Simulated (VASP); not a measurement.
A run of VASP 6.6.1 is set up as follows.

File INCAR:

```
ALGO = Normal ; DIPOL = 0.5 0.5 0.500
EDIFF = 1E-6 ; ENCUT = 520
GGA = PE ; GGA_COMPAT = F
IDIPOL = 3 ; ISIF = 2
ISMEAR = 0 ; IVDW = 12
LASPH = T ; LCHARG = F
LDIPOL = T ; LREAL = F
LWAVE = F ; NBANDS = 11
NELM = 120 ; NELMDL = -8
PREC = Accurate ; SIGMA = 0.02
```

Contents of KPOINTS:

```
k-points
0
Gamma
  9 9 1
```

Contents of POSCAR:

```
MgO
1.0
    3.3410000000      0.0000000000      0.0000000000
   -1.6705000000      2.8933908740      0.0000000000
    0.0000000000      0.0000000000     28.0000000000
Mg O
1 1
Direct
    0.3333333333      0.6666666667      0.5127500000
    0.6666666667      0.3333333333      0.4872500000
```

Potentials or basis: VASP PAW PBE potentials, release 64 (Mg, O).

The run is started by

```sh
$ cat potpaw_PBE.64/Mg/POTCAR potpaw_PBE.64/O/POTCAR > POTCAR
$ mpirun -np 1 vasp_std > vasp.out
```

What does it give for the dispersion energy per atom?

-0.077 eV.

Estimate the band gap on the k mesh.

1.16 eV.

What does it give for the largest force?

3.439 eV/Å.

Forces on the atoms (eV/Å):
```
Mg   0.000  0.000 -3.439
O    0.000  0.000  3.439
```

Run time: the PBE+D3(BJ) single point behind this (2 atoms in its input) took 83 s on one MPI rank of Intel Xeon 8481C. The host was shared with other jobs.
